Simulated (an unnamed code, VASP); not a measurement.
## Two plane-wave programs on CaSe

```
Ca Se
1.0
     3.63478    0.00000    0.00000
     0.00000    3.63478    0.00000
     0.00000    0.00000    3.63478
Ca Se
1 1
Direct
  0.00000 0.00000 0.00000
  0.50000 0.50000 0.50000
```

Alike in both runs: task single point; functional HSE06; k mesh 4 × 4 × 4; occupations gaussian, width 0.2 eV; no spin polarisation.

```csv
,VASP,unnamed code
version,VASP 6.6.1,unnamed code
potentials or method,"VASP PAW PBE potentials, release 64 (Ca_sv, Se)",plane waves
plane-wave cutoff (eV),520,420
valence electrons in the cell,16,26
```

The unnamed code gave:

| Property | Result |
| --- | --- |
| pressure (GPa) | 0.4 |

**Question.** Estimate VASP's values.

**Answer.** Pressure (GPa): 0.5.

VASP's potentials hold 16 valence electrons a cell and the unnamed code's 26, so a difference there can come from the potentials and not from the codes. The unnamed code's warnings: stress exchange threshold loose, stress scf threshold loose.

The k mesh is coarse, so the values compare programs but aren't converged.

Run times:

- unnamed code: 5.6 s of wall time on 4 threads of an Arm Neoverse V1, started by `dft run input.yaml --threads 4 --pin off --max-ram 3686MiB --backend cpu --events-out ev --progress --plain --runs-dir out`.

Each run was timed once on a host shared with other jobs, which can slow it. A time includes anything else that the run computed. The unnamed code was a development build.
